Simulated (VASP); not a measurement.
# Sn3Bi2O3 (P-3m1) in VASP: notebook, part 2 of 2

VASP 6.6.1. Earlier steps stand in the parts before.

### Step 3. Relaxation of cell and atoms, PBE

This run uses another cell than the first one, of 20.80 Å³/atom.

Contents of INCAR:

```
ALGO = Normal
EDIFF = 1E-7
EDIFFG = -0.08
ENCUT = 600
GGA = PE
IBRION = 2
ISIF = 3
ISMEAR = 0
LASPH = T
LCHARG = F
LREAL = F
LWAVE = F
NELM = 100
NSW = 36
PREC = Accurate
SIGMA = 0.15
```

Contents of KPOINTS:

```
k-points
0
Gamma
  3 3 2
```

Contents of POSCAR:

```
Sn3Bi2O3
1.0
    4.7867301500      0.0000000000      0.0000000000
   -2.3933650700      4.1454299100      0.0000000000
    0.0000000000      0.0000000000      8.3865997600
Sn Bi O
3 2 3
Direct
    0.5000000000      0.0000000000      0.0000000000
    0.0000000000      0.5000000000      0.0000000000
    0.5000000000      0.5000000000      0.0000000000
    0.3333333300      0.6666666700      0.2212369600
    0.6666666700      0.3333333300      0.7787630400
    0.5000000000      0.0000000000      0.5000000000
    0.0000000000      0.5000000000      0.5000000000
    0.5000000000      0.5000000000      0.5000000000
```

Potentials or basis: VASP PAW PBE potentials, release 64 (Sn_d, Bi_d, O).

The run is started by

```bash
> cat potpaw_PBE.64/Sn_d/POTCAR potpaw_PBE.64/Bi_d/POTCAR potpaw_PBE.64/O/POTCAR > POTCAR
> mpirun -np 1 vasp_std > vasp.out
```

OUTCAR:

```text
EDIFF = 1E-7
   EDIFFG = -0.08
   ENCUT = 600
   GGA = PE
   IBRION = 2
   ISIF = 3
   ISMEAR = 0
   LASPH = T
   LREAL = F
   NELM = 100
   NSW = 36
   PREC = Accurate

 ion  position               nearest neighbor table
   1  0.500  0.000  0.000-   4 2.31   5 2.31   3 2.39   3 2.39   2 2.39   2 2.39
   2  0.000  0.500  0.000-   4 2.31   5 2.31   3 2.39   3 2.39   1 2.39   1 2.39
   3  0.500  0.500  0.000-   4 2.31   5 2.31   1 2.39   1 2.39   2 2.39   2 2.39
   4  0.333  0.667  0.221-   1 2.31   2 2.31   3 2.31   6 2.72   7 2.72   8 2.72
   5  0.667  0.333  0.779-   1 2.31   2 2.31   3 2.31   6 2.72   7 2.72   8 2.72
   6  0.500  0.000  0.500-   4 2.72   5 2.72
   7  0.000  0.500  0.500-   4 2.72   5 2.72
   8  0.500  0.500  0.500-   4 2.72   5 2.72

  LATTYP: Found a hexagonal cell.
 ALAT       =     4.7867301500
 C/A-ratio  =     1.7520519221

  Lattice vectors:

 A1 = (   4.7867301500,   0.0000000000,   0.0000000000)
 A2 = (  -2.3933650700,   4.1454299100,   0.0000000000)
 A3 = (   0.0000000000,   0.0000000000,   8.3865997600)

Analysis of symmetry for initial positions (statically):
=====================================================================
 Subroutine PRICEL returns:
 Original cell was already a primitive cell.

 Routine SETGRP: Setting up the symmetry group for a
 hexagonal supercell.

 Subroutine GETGRP returns: Found 12 space group operations
 (whereof 12 operations were pure point group operations)
 out of a pool of 24 trial point group operations.

The static configuration has the point symmetry D_3d.

Analysis of symmetry for dynamics (positions and initial velocities):
=====================================================================
 Subroutine PRICEL returns:
 Original cell was already a primitive cell.

 Routine SETGRP: Setting up the symmetry group for a
 hexagonal supercell.

 Subroutine GETGRP returns: Found 12 space group operations
 (whereof 12 operations were pure point group operations)
 out of a pool of 24 trial point group operations.

The dynamic configuration has the point symmetry D_3d.

 Subroutine INISYM returns: Found 12 space group operations
 (whereof 12 operations are pure point group operations),
 and found     1 'primitive' translations

----------------------------------------------------------------------------------------

                                     Primitive cell

  volume of cell :     166.4158

  direct lattice vectors                    reciprocal lattice vectors
     4.786730150  0.000000000  0.000000000     0.208910878  0.120614752  0.000000000
    -2.393365070  4.145429910  0.000000000     0.000000000  0.241229504  0.000000000
     0.000000000  0.000000000  8.386599760     0.000000000  0.000000000  0.119237835

  length of vectors
     4.786730150  4.786730147  8.386599760     0.241229504  0.241229504  0.119237835

  position of ions in fractional coordinates (direct lattice)
     0.500000000  0.000000000  0.000000000
     1.000000000  0.500000000  0.000000000
     0.500000000  0.500000000  0.000000000
     0.333333330  0.666666670  0.221236960
     0.666666670  0.333333330  0.778763040
     0.500000000  0.000000000  0.500000000
     1.000000000  0.500000000  0.500000000
     0.500000000  0.500000000  0.500000000

  ion indices of the primitive-cell ions
   primitive index   ion index
                 1           1
                 2           2
                 3           3
                 4           4
                 5           5
                 6           6
                 7           7
                 8           8

----------------------------------------------------------------------------------------

 KPOINTS: k-points

Automatic generation of k-mesh.
 Grid dimensions read from file:
 generate k-points for:    3    3    2

 Generating k-lattice:

  Cartesian coordinates                     Fractional coordinates (reciprocal lattice)
     0.069636959  0.040204917  0.000000000     0.333333333 -0.000000000  0.000000000
     0.000000000  0.080409835  0.000000000     0.000000000  0.333333333  0.000000000
     0.000000000  0.000000000  0.059618918     0.000000000  0.000000000  0.500000000

  Length of vectors
     0.080409835  0.080409835  0.059618918

  Shift w.r.t. Gamma in fractional coordinates (k-lattice)
     0.000000000  0.000000000  0.000000000

 Subroutine IBZKPT returns following result:
 ===========================================

 Found      6 irreducible k-points:

 Following reciprocal coordinates:
            Coordinates               Weight
  0.000000  0.000000  0.000000      1.000000
  0.333333  0.000000  0.000000      6.000000
  0.333333  0.333333  0.000000      2.000000
  0.000000  0.000000  0.500000      1.000000
  0.333333  0.000000  0.500000      6.000000
  0.333333  0.333333  0.500000      2.000000
   k-points           NKPTS =      6   k-points in BZ     NKDIM =      6   number of bands    NBANDS=     54
   number of dos      NEDOS =    301   number of ions     NIONS =      8
   total plane-waves  NPLWV = 112000
   dimension x,y,z NGX =    40 NGY =   40 NGZ =   70
   dimension x,y,z NGXF=    80 NGYF=   80 NGZF=  140
   ions per type =               3   2   3
   NGX,Y,Z   is equivalent  to a cutoff of  13.89, 13.89, 13.88 a.u.
   NGXF,Y,Z  is equivalent  to a cutoff of  27.78, 27.78, 27.75 a.u.
 SYSTEM =  unknown system
   PREC   = accura    normal or accurate (medium, high low for compatibility)
   ISTART =      0    job   : 0-new  1-cont  2-samecut
   ICHARG =      2    charge: 1-file 2-atom 10-const
   ISPIN  =      1    spin polarized calculation?
   LNONCOLLINEAR =      F non collinear calculations
   LSORBIT =      F    spin-orbit coupling
   LASPH  =      T    aspherical Exc in radial PAW
   ENCUT  =  600.0 eV  44.10 Ry    6.64 a.u.   9.56  9.56 16.75*2*pi/ulx,y,z
   NELM   =    100;   NELMIN=  2; NELMDL= -5     # of ELM steps
   EDIFF  = 0.1E-06   stopping-criterion for ELM
   LREAL  =      F    real-space projection
   EDIFFG = -.8E-01   stopping-criterion for IOM
   NSW    =     36    number of steps for IOM
   IBRION =      2    ionic relax: 0-MD 1-quasi-New 2-CG
   NFREE  =      1    steps in history (QN), initial steepest desc. (CG)
   ISIF   =      3    stress and relaxation
   ISYM   =      2    0-nonsym 1-usesym 2-fastsym
   POTIM  = 0.5000    time-step for ionic-motion
   TEBEG  =    0.0;   TEEND  =   0.0 temperature during run
   PSTRESS=    0.0 pullay stress
   NELECT =      90.0000    total number of electrons
   NUPDOWN=      -1.0000    fix difference up-down
   EMIN   =  10.00;   EMAX   =-10.00  energy-range for DOS
   EFERMI =   0.00;   METHOD = LEGACY
   ISMEAR =     0;   SIGMA  =   0.15  broadening in eV -4-tet -1-fermi 0-gaus
   EFERMI_NEDOS =   21; number of points for ismear=-14 and -15
   IALGO  =     38    algorithm
   IMIX   =      4    mixing-type and parameters
     AMIX     =   0.40;   BMIX     =  1.00
     AMIX_MAG =   1.60;   BMIX_MAG =  1.00
  volume/ion in A,a.u.               =      20.80       140.38
  Fermi-wavevector in a.u.,A,eV,Ry     =   1.333800  2.520517 24.205086  1.779024
  Thomas-Fermi vector in A             =   2.462631
   LORBIT       =      0    0 simple, 1 ext, 2 COOP (PROOUT), +10 PAW based schemes
   GGA     = PE    functional components
   LHFCALC =     F    Hartree Fock is set to
   AEXX    =    0.0000 exact exchange contribution
   IVDW    =     0    specifies the selected vdW correction
   LEPSILON=     F    determine dielectric tensor
   LRPA    =     F    only Hartree local field effects (RPA)
 conjugate gradient relaxation of ions
 non-spin polarized calculation
 Gauss-broadening in eV      SIGMA  =   0.15
  energy-cutoff  :      600.00
  volume of cell :      166.42
 maximum number of plane-waves:      5590
 NGX is ok and might be reduce to    40

--------------------------------------- Ionic step        1  -------------------------------------------

 number of electron      90.0000012 magnetization

 Free energy of the ion-electron system (eV)
  ---------------------------------------------------
  ext. energy  EPLUGINS =         0.00000000
  ---------------------------------------------------
  free energy    TOTEN  =        -2.26619794 eV

  energy without entropy =       -2.09562282  energy(sigma->0) =       -2.18091038

 E-fermi :   6.7096     XC(G=0):  -9.7288

 val. band max:        6.6858782596   @ k =   0.3333   0.3333   0.5000
 cond. band min:       6.7720758307   @ k =   0.3333   0.0000   0.5000
 fundamental gap:      0.0861975712
 Fermi energy:         6.7095908144
[... 808 lines left out ...]
  FREE ENERGIE OF THE ION-ELECTRON SYSTEM (eV)
  ---------------------------------------------------
  free  energy   TOTEN  =       -29.0706871276 eV

  energy  without entropy=      -28.8942869428  energy(sigma->0) =      -28.98248704

[... ionic steps 4 to 19 ...]

--------------------------------------- Ionic step       20  -------------------------------------------

 number of electron      89.9999991 magnetization

------------------------ aborting loop because EDIFF is reached ----------------------------------------
[... 79 lines left out ...]
--------------------------------------- Ionic step       22  -------------------------------------------

 number of electron      90.0000021 magnetization

 Free energy of the ion-electron system (eV)
  ---------------------------------------------------
  ext. energy  EPLUGINS =         0.00000000
  ---------------------------------------------------
  free energy    TOTEN  =       -35.75109787 eV

  energy without entropy =      -35.66171675  energy(sigma->0) =      -35.70640731

 E-fermi :   1.4600     XC(G=0):  -6.9289

 val. band max:        1.2287215267   @ k =   0.3333   0.3333   0.5000
 cond. band min:       1.5017324682   @ k =   0.3333   0.0000   0.0000
 fundamental gap:      0.2730109415
 Fermi energy:         1.4599881637
[... 375 lines left out ...]
  FREE ENERGIE OF THE ION-ELECTRON SYSTEM (eV)
  ---------------------------------------------------
  free  energy   TOTEN  =       -35.7510978669 eV

  energy  without entropy=      -35.6617167503  energy(sigma->0) =      -35.70640731

 reached required accuracy - stopping structural energy minimisation
```

Wall time 36 min (1 thread of AMD EPYC 7R43 (Zen 3), shared host); peak memory 0.33 GiB.

Results:

| Quantity | Value |
| --- | --- |
| Free energy | -35.7511 eV |
| Relaxed volume | 38.87 Å³/atom |
| Relaxed cell | a = 5.989 Å, b = 5.989 Å, c = 10.010 Å, α = 90.00°, β = 90.00°, γ = 120.00° |
| Space group after relaxing (to 0.1 Å) | P-3m1 (No. 164) |
| Energy gained by relaxing | 4185.6 meV/atom |
| Ionic steps | 22 |
| Pressure after relaxing | 0.0 GPa |
| Largest force after relaxing | 0.065 eV/Å |
| Band gap on the k mesh | zero (bands 45 and 46 overlap by 0.73 eV) |

Forces in eV/Å, atoms in the order of the input:
```
Sn   0.000  0.000  0.000
Sn   0.000  0.000  0.000
Sn   0.000  0.000  0.000
Bi   0.000  0.000 -0.065
Bi   0.000  0.000  0.065
O    0.000  0.000  0.000
O    0.000  0.000  0.000
O    0.000  0.000  0.000
```

Step by step:
```tsv
step	energy change (eV)	largest force (eV/Å)	pressure (GPa)	volume (Å³)
1	0.0000	27.7313	75.15	166.42
2	-20.8785	6.2757	-11.95	528.71
3	-26.8045	5.2259	-6.26	305.65
4	-26.8096	5.1417	-6.06	301.98
5	-26.7406	4.6745	-4.23	276.98
6	-30.5116	4.9820	0.33	252.00
7	-30.6003	4.5311	17.08	216.43
8	-31.7001	3.0005	4.82	236.11
9	-31.7235	0.0660	9.65	226.77
10	-31.8174	1.3048	7.51	230.54
11	-32.9151	1.0988	2.63	264.24
12	-32.9152	1.0958	2.64	264.17
13	-32.9378	1.5487	-2.13	282.99
14	-33.0400	0.3677	-0.04	273.81
15	-33.0999	0.4500	-0.04	276.16
16	-33.2519	0.6100	0.01	282.71
17	-33.3991	0.9217	0.29	293.64
18	-33.4562	0.1536	0.76	299.74
19	-33.4600	0.0885	0.92	301.58
20	-33.4760	0.3134	-0.61	315.22
21	-33.4826	0.1754	-0.09	310.38
22	-33.4849	0.0652	0.04	310.98
```

Final structure:
```yaml
crystal:
  lattice:
    - [5.98935, 0.00000, 0.00000]
    - [-2.99467, 5.18693, 0.00000]
    - [0.00000, 0.00000, 10.01016]
  atoms:
    - { symbol: Sn, position: [0.50000, 0.00000, 0.00000] }
    - { symbol: Sn, position: [0.00000, 0.50000, 0.00000] }
    - { symbol: Sn, position: [0.50000, 0.50000, 0.00000] }
    - { symbol: Bi, position: [0.33333, 0.66667, 0.39296] }
    - { symbol: Bi, position: [0.66667, 0.33333, 0.60704] }
    - { symbol: O, position: [0.50000, 0.00000, 0.50000] }
    - { symbol: O, position: [0.00000, 0.50000, 0.50000] }
    - { symbol: O, position: [0.50000, 0.50000, 0.50000] }
```

Caveat: the k points lie up to 0.40 Å⁻¹ apart in the final cell, too coarse for converged energies and pressures of a metal; the volume moved by over 15 % at a fixed basis, so the end points are rough; spin-orbit coupling is left out, which moves the levels of the heavy elements; the relaxation stopped at a loose force limit of 0.08 eV/Å, so its end isn't a converged minimum.

The gap in the log of VASP goes by the Fermi energy; the results here count the filled bands.